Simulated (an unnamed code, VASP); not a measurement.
## Cs2LiSbCl6 in VASP and in the unnamed code

```xyz
10
Lattice="0.0000 5.3322 5.3322 5.3322 0.0000 5.3322 5.3322 5.3322 0.0000" Properties=species:S:1:pos:R:3 pbc="T T T"
Cs    7.9983    7.9983    7.9983
Cs    2.6661    2.6661    2.6661
Li    5.3322    5.3322    5.3322
Sb    0.0000    0.0000    0.0000
Cl    2.6747    5.3322    5.3322
Cl    5.3322    5.3322    2.6747
Cl    7.9897    5.3322    5.3322
Cl    5.3322    2.6747    5.3322
Cl    5.3322    7.9897    5.3322
Cl    5.3322    5.3322    7.9897
```

Alike in both runs: task single point; functional LDA; k mesh 3 × 3 × 3; no spin polarisation.

|  | VASP | unnamed code |
| --- | --- | --- |
| version | VASP 6.6.1 | unnamed code |
| potentials or method | VASP PAW LDA potentials, release 64 (Cs_sv, Li_sv, Sb, Cl) | plane waves, PAW |
| plane-wave cutoff (eV) | 520 | 420 |
| occupations | gaussian, width 0.01 eV | fixed |
| valence electrons in the cell | 68 | 78 |

The unnamed code gave:

| Item | Value |
| --- | --- |
| gap on the k mesh at the Fermi level (eV) | 2.98 |

Question: Estimate VASP's values.

Answer: gap on the k mesh at the Fermi level (eV): 2.97.

LDA's correlation is that of Perdew and Zunger in VASP and of Perdew and Wang (1992) in the unnamed code. VASP's potentials hold 68 valence electrons a cell and the unnamed code's 78, so a difference there can come from the potentials and not from the codes.

Spin-orbit coupling is off throughout. Noted on VASP's run: the cutoff is under 1.25 times that of the potentials, so the pressure is a little rough.

How long it took:

- unnamed code: 17 s of wall time on 1 thread of an Arm Neoverse V1, started by `dft run input.yaml --threads 1 --pin off --max-ram 3072MiB --backend cpu --events-out ev --progress --plain --runs-dir out`.

Each time is that of a single run on a host shared with other jobs, which can slow it. A time includes anything else that the run computed. The unnamed code was a development build.
